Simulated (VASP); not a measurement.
# CuI in VASP: notebook

The runs below take CuI through single point, with r2SCAN.

Everything below comes from runs of VASP 6.6.1. Logs are shortened: lines on timing, memory, paths and dates and some standing lists are left out, and cuts for length are marked.

### Step 1. The cell of the first run

It takes space group I-4m2 (No. 119, tetragonal). The conventional cell has a = 4.260 Å, b = 4.260 Å, c = 6.325 Å, α = 90.00°, β = 90.00°, γ = 90.00°. Within 3.5 Å of Cu (site symmetry -4m2) lie 4 I at 2.65 Å. Within 3.5 Å of I (site symmetry -4m2) lie 4 Cu at 2.65 Å.

### Step 2. Single point, r2SCAN (uniaxial z strain +5.0%)

The input, POSCAR:

```
CuI
1.0
    0.0000000000      3.0120290779      3.1626305317
    3.0120290779      0.0000000000      3.1626305317
    3.0120290779      3.0120290779      0.0000000000
Cu I
1 1
Direct
    0.0000000000      0.0000000000      0.0000000000
    0.2500000000      0.2500000000      0.2500000000
```

The input, INCAR.step1:

```
PREC     = Accurate       # precision mode
ENCUT    = 520            # plane-wave cutoff, eV
ISMEAR   = 0              # smearing method
SIGMA    = 0.01           # smearing width, eV
LREAL    = F              # projectors in reciprocal space
LASPH    = T              # aspherical terms in the spheres
NELM     = 80             # most SCF steps
NBANDS   = 16             # bands
GGA      = PE             # functional
ALGO     = Normal         # electronic algorithm
EDIFF    = 1E-4           # SCF threshold, eV
LWAVE    = T              # write WAVECAR
LCHARG   = F              # write CHGCAR
```

The input, INCAR.step2:

```
PREC     = Accurate       # precision mode
ENCUT    = 520            # plane-wave cutoff, eV
EDIFF    = 1E-7           # SCF threshold, eV
ISMEAR   = 0              # smearing method
SIGMA    = 0.01           # smearing width, eV
LREAL    = F              # projectors in reciprocal space
LASPH    = T              # aspherical terms in the spheres
NELM     = 80             # most SCF steps
ALGO     = Normal         # electronic algorithm
ISIF     = 2              # what is computed and relaxed
LWAVE    = F              # write WAVECAR
LCHARG   = F              # write CHGCAR
METAGGA  = R2SCAN         # meta-GGA
LMIXTAU  = T            
NBANDS   = 16             # bands
ISTART   = 1
```

The input, KPOINTS:

```
regular mesh
0
Gamma
  8 8 8
```

Potentials or basis: VASP PAW PBE potentials, release 64 (Cu, I).

On the command line:

```
$ cat potpaw_PBE.64/Cu/POTCAR potpaw_PBE.64/I/POTCAR > POTCAR
$ cp INCAR.step1 INCAR
$ mpirun -np 1 vasp_std > vasp.out
$ cp INCAR.step2 INCAR
$ mpirun -np 1 vasp_std > vasp.out
```

OUTCAR:

```text
PREC = Accurate
   ENCUT = 520
   EDIFF = 1E-7
   ISMEAR = 0
   LREAL = F
   LASPH = T
   NELM = 80
   ISIF = 2
   METAGGA = R2SCAN
   ISTART = 1

 ion  position               nearest neighbor table
   1  0.000  0.000  0.000-   2 2.65   2 2.65   2 2.65   2 2.65
   2  0.250  0.250  0.250-   1 2.65   1 2.65   1 2.65   1 2.65

  LATTYP: Found a body centered tetragonal cell.
 ALAT       =     4.2596523722
 C/A-ratio  =     1.4849242404

  Lattice vectors:

 A1 = (  -3.0120290779,   0.0000000000,   3.1626305317)
 A2 = (   3.0120290779,   0.0000000000,   3.1626305317)
 A3 = (   0.0000000000,   3.0120290779,  -3.1626305317)

Analysis of symmetry for initial positions (statically):
=====================================================================
 Subroutine PRICEL returns:
 Original cell was already a primitive cell.

 Routine SETGRP: Setting up the symmetry group for a
 body centered tetragonal supercell.

 Subroutine GETGRP returns: Found  8 space group operations
 (whereof  8 operations were pure point group operations)
 out of a pool of 16 trial point group operations.

The static configuration has the point symmetry D_2d.

Analysis of symmetry for dynamics (positions and initial velocities):
=====================================================================
 Subroutine PRICEL returns:
 Original cell was already a primitive cell.

 Routine SETGRP: Setting up the symmetry group for a
 body centered tetragonal supercell.

 Subroutine GETGRP returns: Found  8 space group operations
 (whereof  8 operations were pure point group operations)
 out of a pool of 16 trial point group operations.

The dynamic configuration has the point symmetry D_2d.

 Subroutine INISYM returns: Found  8 space group operations
 (whereof  8 operations are pure point group operations),
 and found     1 'primitive' translations

----------------------------------------------------------------------------------------

                                     Primitive cell

  volume of cell :      57.3848

  direct lattice vectors                    reciprocal lattice vectors
     0.000000000  3.012029078  3.162630532    -0.166001053  0.166001053  0.158096241
     3.012029078  0.000000000  3.162630532     0.166001053 -0.166001053  0.158096241
     3.012029078  3.012029078  0.000000000     0.166001053  0.166001053 -0.158096241

  length of vectors
     4.367442163  4.367442163  4.259652372     0.283032014  0.283032014  0.283032014

  position of ions in fractional coordinates (direct lattice)
     0.000000000  0.000000000  0.000000000
     0.250000000  0.250000000  0.250000000

  ion indices of the primitive-cell ions
   primitive index   ion index
                 1           1
                 2           2

----------------------------------------------------------------------------------------

 KPOINTS: regular mesh

Automatic generation of k-mesh.
 Grid dimensions read from file:
 generate k-points for:    8    8    8

 Generating k-lattice:

  Cartesian coordinates                     Fractional coordinates (reciprocal lattice)
    -0.020750132  0.020750132  0.019762030     0.125000000  0.000000000  0.000000000
     0.020750132 -0.020750132  0.019762030     0.000000000  0.125000000  0.000000000
     0.020750132  0.020750132 -0.019762030     0.000000000  0.000000000  0.125000000

  Length of vectors
     0.035379002  0.035379002  0.035379002

  Shift w.r.t. Gamma in fractional coordinates (k-lattice)
     0.000000000  0.000000000  0.000000000

 Subroutine IBZKPT returns following result:
 ===========================================

 Found     59 irreducible k-points:

 Following reciprocal coordinates:
            Coordinates               Weight
  0.000000  0.000000  0.000000      1.000000
  0.125000  0.000000  0.000000      8.000000
  0.250000  0.000000  0.000000      8.000000
  0.375000  0.000000  0.000000      8.000000
  0.500000  0.000000  0.000000      4.000000
  0.125000  0.125000  0.000000      2.000000
[... 16 lines left out ...]
  0.250000  0.000000  0.125000     16.000000
  0.375000  0.000000  0.125000     16.000000
 [... further k-points ...]
   k-points           NKPTS =     59   k-points in BZ     NKDIM =     59   number of bands    NBANDS=     16
   number of dos      NEDOS =    301   number of ions     NIONS =      2
   total plane-waves  NPLWV =  32768
   dimension x,y,z NGX =    32 NGY =   32 NGZ =   32
   dimension x,y,z NGXF=    64 NGYF=   64 NGZF=   64
   ions per type =               1   1
   NGX,Y,Z   is equivalent  to a cutoff of  12.18, 12.18, 12.49 a.u.
   NGXF,Y,Z  is equivalent  to a cutoff of  24.36, 24.36, 24.98 a.u.
 SYSTEM =  unknown system
   PREC   = accura    normal or accurate (medium, high low for compatibility)
   ISTART =      1    job   : 0-new  1-cont  2-samecut
   ICHARG =      0    charge: 1-file 2-atom 10-const
   ISPIN  =      1    spin polarized calculation?
   LNONCOLLINEAR =      F non collinear calculations
   LSORBIT =      F    spin-orbit coupling
   LASPH  =      T    aspherical Exc in radial PAW
   ENCUT  =  520.0 eV  38.22 Ry    6.18 a.u.   8.12  8.12  7.92*2*pi/ulx,y,z
   NELM   =     80;   NELMIN=  2; NELMDL=  0     # of ELM steps
   EDIFF  = 0.1E-06   stopping-criterion for ELM
   LREAL  =      F    real-space projection
   EDIFFG = 0.1E-05   stopping-criterion for IOM
   NSW    =      0    number of steps for IOM
   IBRION =     -1    ionic relax: 0-MD 1-quasi-New 2-CG
   NFREE  =      0    steps in history (QN), initial steepest desc. (CG)
   ISIF   =      2    stress and relaxation
   ISYM   =      2    0-nonsym 1-usesym 2-fastsym
   POTIM  = 0.5000    time-step for ionic-motion
   TEBEG  =    0.0;   TEEND  =   0.0 temperature during run
   PSTRESS=    0.0 pullay stress
   NELECT =      18.0000    total number of electrons
   NUPDOWN=      -1.0000    fix difference up-down
   EMIN   =  10.00;   EMAX   =-10.00  energy-range for DOS
   EFERMI =   0.00;   METHOD = LEGACY
   ISMEAR =     0;   SIGMA  =   0.01  broadening in eV -4-tet -1-fermi 0-gaus
   EFERMI_NEDOS =   21; number of points for ismear=-14 and -15
   IALGO  =     38    algorithm
   IMIX   =      4    mixing-type and parameters
     AMIX     =   0.40;   BMIX     =  1.00
     AMIX_MAG =   1.60;   BMIX_MAG =  1.00
  volume/ion in A,a.u.               =      28.69       193.63
  Fermi-wavevector in a.u.,A,eV,Ry     =   1.112329  2.101998 16.834171  1.237277
  Thomas-Fermi vector in A             =   2.248902
   LORBIT       =      0    0 simple, 1 ext, 2 COOP (PROOUT), +10 PAW based schemes
   METAGGA = R2SCAN    functional components
   LHFCALC =     F    Hartree Fock is set to
   AEXX    =    0.0000 exact exchange contribution
   IVDW    =     0    specifies the selected vdW correction
   LEPSILON=     F    determine dielectric tensor
   LRPA    =     F    only Hartree local field effects (RPA)
 non-spin polarized calculation
 Gauss-broadening in eV      SIGMA  =   0.01
  energy-cutoff  :      520.00
  volume of cell :       57.38
 maximum number of plane-waves:      1560
   NGX = 17   NGY = 17   NGZ = 15

 number of electron      18.0000010 magnetization

 Free energy of the ion-electron system (eV)
  ---------------------------------------------------
  ext. energy  EPLUGINS =         0.00000000
  ---------------------------------------------------
  free energy    TOTEN  =       -35.77272389 eV

  energy without entropy =      -35.77272389  energy(sigma->0) =      -35.77272389

 E-fermi :   4.0587     XC(G=0):  -9.3063

 val. band max:        3.9662354394   @ k =   0.0000   0.0000   0.0000
 cond. band min:       5.4687257831   @ k =   0.0000   0.0000   0.0000
 fundamental gap:      1.5024903437
 Fermi energy:         4.0586538117

 k-point     1 :       0.0000    0.0000    0.0000
  band No.  band energies     occupation
      1     -10.4200      2.00000
      2       0.2384      2.00000
      3       0.3066      2.00000
      4       0.3066      2.00000
      5       2.2133      2.00000
      6       2.2506      2.00000
[... 8 lines left out ...]
     15      13.4853      0.00000
     16      14.2430      0.00000

 k-point     2 :       0.1250    0.0000    0.0000
  band No.  band energies     occupation
      1     -10.3492      2.00000
      2      -0.0161      2.00000
      3       0.2584      2.00000
      4       0.3186      2.00000
      5       2.2100      2.00000
      6       2.2429      2.00000
[... 8 lines left out ...]
     15      13.3649      0.00000
     16      13.4950      0.00000

 k-point     3 :       0.2500    0.0000    0.0000
  band No.  band energies     occupation
      1     -10.1680      2.00000
      2      -0.7154      2.00000
      3       0.2383      2.00000
      4       0.3458      2.00000
      5       2.2146      2.00000
      6       2.2337      2.00000
[... 8 lines left out ...]
     15      13.1393      0.00000
     16      13.4014      0.00000

 k-point     4 :       0.3750    0.0000    0.0000
  band No.  band energies     occupation
      1      -9.9703      2.00000
      2      -1.3886      2.00000
      3       0.2148      2.00000
      4       0.3702      2.00000
      5       2.2421      2.00000
      6       2.2434      2.00000
[... 8 lines left out ...]
     15      13.9286      0.00000
     16      14.1130      0.00000

 k-point     5 :       0.5000    0.0000    0.0000
  band No.  band energies     occupation
      1      -9.8827      2.00000
      2      -1.6605      2.00000
      3       0.2036      2.00000
      4       0.3792      2.00000
      5       2.2552      2.00000
      6       2.2586      2.00000
[... 8 lines left out ...]
     15      15.0739      0.00000
     16      15.3753      0.00000

 k-point     6 :       0.1250    0.1250    0.0000
  band No.  band energies     occupation
      1     -10.3318      2.00000
      2      -0.0906      2.00000
      3       0.2985      2.00000
      4       0.2985      2.00000
      5       2.1825      2.00000
      6       2.2610      2.00000
[... 8 lines left out ...]
     15      13.5858      0.00000
     16      14.3860      0.00000
[... 267 lines left out ...]
 k-point    21 :       0.5000    0.5000    0.0000
  band No.  band energies     occupation
      1      -9.7473      2.00000
      2      -1.7367      2.00000
      3       0.2607      2.00000
      4       0.2607      2.00000
      5       2.1715      2.00000
      6       2.2723      2.00000
[... 8 lines left out ...]
     15      15.7259      0.00000
     16      16.4317      0.00000

 k-point    22 :       0.1250    0.0000    0.1250
  band No.  band energies     occupation
      1     -10.3223      2.00000
      2      -0.0253      2.00000
      3       0.2089      2.00000
      4       0.2771      2.00000
      5       2.2073      2.00000
      6       2.2413      2.00000
[... 8 lines left out ...]
     15      13.6918      0.00000
     16      13.9053      0.00000

 k-point    23 :       0.2500    0.0000    0.1250
  band No.  band energies     occupation
      1     -10.1750      2.00000
      2      -0.5445      2.00000
      3       0.1886      2.00000
      4       0.2678      2.00000
      5       2.1895      2.00000
      6       2.2492      2.00000
[... 8 lines left out ...]
     15      13.7351      0.00000
     16      14.5703      0.00000

 k-point    24 :       0.3750    0.0000    0.1250
  band No.  band energies     occupation
      1      -9.9802      2.00000
      2      -1.1756      2.00000
      3       0.1466      2.00000
      4       0.2557      2.00000
      5       2.1988      2.00000
      6       2.2640      2.00000
[... 8 lines left out ...]
     15      14.1341      0.00000
     16      14.6787      0.00000

 [... further k-points ...]
[... 5 lines left out ...]
  --------------------------------------------------------------------------------------
  -------------------------------------------------------------------------------------
  Total       -0.5848360     -0.5848360     -0.9370852      0.0000000      0.0000000     -0.0000000
  in kB      -16.3285619    -16.3285619    -26.1633216      0.0000000      0.0000000     -0.0000000
  external PRESSURE =     -19.6068152 kB  Pullay stress =       0.0000000 kB

 VOLUME and BASIS-vectors are now :
 -----------------------------------------------------------------------------
  energy-cutoff  :      520.00
  volume of cell :       57.38
      direct lattice vectors                 reciprocal lattice vectors
     0.000000000  3.012029078  3.162630532    -0.166001053  0.166001053  0.158096241
     3.012029078  0.000000000  3.162630532     0.166001053 -0.166001053  0.158096241
     3.012029078  3.012029078  0.000000000     0.166001053  0.166001053 -0.158096241

 POSITION                                       TOTAL-FORCE (eV/Angst)
 -----------------------------------------------------------------------------------
      0.00000      0.00000      0.00000         0.000000      0.000000      0.000000
      1.50601      1.50601      1.58132        -0.000000     -0.000000     -0.000000
 -----------------------------------------------------------------------------------
    total drift:                                0.000004      0.000004      0.000030

  FREE ENERGIE OF THE ION-ELECTRON SYSTEM (eV)
  ---------------------------------------------------
  free  energy   TOTEN  =       -35.7727238871 eV

  energy  without entropy=      -35.7727238871  energy(sigma->0) =      -35.77272389
```

It took 95 s on 1 thread of Intel Xeon 6975P-C (Granite Rapids), shared host; peak memory 0.22 GiB.

What came out:

| Property | Result |
| --- | --- |
| Free energy | -35.7727 eV |
| Pressure | -2.0 GPa |
| Band gap on the k mesh | 1.50 eV |

Levels at points of the mesh, in eV from the valence-band top:
```tsv
k point	band 7	band 8	band 9	band 10	band 11	band 12
(0.00, 0.00, 0.00)	-0.09	0.00	0.00	1.50	5.23	5.29
(0.50, 0.00, 0.00)	-1.67	-0.72	-0.65	2.48	5.61	5.93
(0.50, 0.50, 0.00)	-1.64	-1.41	-1.41	3.12	3.42	9.26
(0.50, 0.00, 0.50)	-1.62	-1.46	-1.37	2.91	3.06	9.65
```

Caveat: the cell differs from its parent crystal (uniaxial z strain +5.0%); the PAW data sets were made with another functional, which shifts forces and pressure a little; spin-orbit coupling is left out, which moves the levels of the heavy elements.

(Continued in part 2 of 2.)
